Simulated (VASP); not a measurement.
The system is LiBr.

```
Li Br
1.0
     0.00000    2.74450    2.74450
     2.74450    0.00000    2.74450
     2.74450    2.74450    0.00000
Li Br
1 1
Direct
  0.00000 0.00000 0.00000
  0.50000 0.50000 0.50000
```

Base run:

```yaml
Program: VASP 6.6.1
Functional: r2SCAN
Potentials_or_basis: VASP PAW PBE potentials, release 64 (Li_sv, Br)
Cutoff: 720 eV
k_mesh: 8 × 8 × 8
Occupations: fermi-dirac, width 0.03 eV
Spin: no spin polarisation
```

Its results: band gap on the k mesh 5.91 eV; pressure -0.6 GPa.

**Question.** After a change of settings the same cell gave: band gap on the k mesh 4.80 eV; pressure -1.2 GPa. Which change was it?
A. functional from r2SCAN to PBEsol; cutoff from 720 eV to 650 eV
B. functional from r2SCAN to LDA; potentials or basis from VASP PAW PBE potentials, release 64 (Li_sv, Br) to VASP PAW LDA potentials, release 64 (Li_sv, Br); cutoff from 720 eV to 650 eV
C. cutoff from 720 eV to 830 eV; further incar settings from ALGO = Normal; EDIFF = 1e-08; NBANDS = 12 to ALGO = Normal; EDIFF = 1e-06; NBANDS = 12

**Answer.** A.

Caveats: the PAW data sets were made with another functional, which shifts forces and pressure a little.

Cost: 4 timed runs behind this (inputs of 2 atoms) took 11 s to 1.8 min of wall time each, on one MPI rank of AMD EPYC 7R13 (Zen 3). For example: r2SCAN single point, 95 s. Launch command: `mpirun -np 1 vasp_std > vasp.out`. The hosts were shared with other jobs.
